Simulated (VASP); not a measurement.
Input of a VASP 6.6.1 run:

INCAR

```
SYSTEM = AgB2
ALGO = Normal ; EDIFF = 1E-6
ENCUT = 520 ; GGA = RE
ISIF = 2 ; ISMEAR = 0
LASPH = .TRUE. ; LCHARG = .FALSE.
LREAL = .FALSE. ; LWAVE = .FALSE.
NBANDS = 16 ; NELM = 80
PREC = Accurate ; SIGMA = 0.05
```

KPOINTS

```
k-points
0
G
  10 10 8
  0 0 0
```

Contents of POSCAR:

```
AgB2
1.0
    3.0452916323      0.0000000000      0.0000000000
   -1.5226458161      2.6372999155      0.0000000000
    0.0000000000      0.0000000000      4.1712577253
Ag B
1 2
Direct
    0.0000000000      0.0000000000      0.0000000000
    0.3333333333      0.6666666667      0.5000000000
    0.6666666667      0.3333333333      0.5000000000
```

Potentials or basis: VASP PAW PBE potentials, release 64 (Ag, B).

Run with:

```console
$ cat potpaw_PBE.64/Ag/POTCAR potpaw_PBE.64/B/POTCAR > POTCAR
$ mpirun -np 1 vasp_std > vasp.out
```

(1) What does it give for the band gap on the k mesh?

(2) Predict the pressure.

## Answers

(1) zero (an odd number of electrons rules out a gap without spin polarisation).

(2) -2.5 GPa.

Caveat: the PAW data sets were made with another functional, which shifts forces and pressure a little; an odd number of electrons without spin polarisation forces a metal; a magnetic or distorted state may lie lower.

Time and hardware: the revPBE single point behind this (3 atoms in its input) took 18 s on one MPI rank of Intel Xeon 8481C. The host was shared with other jobs.
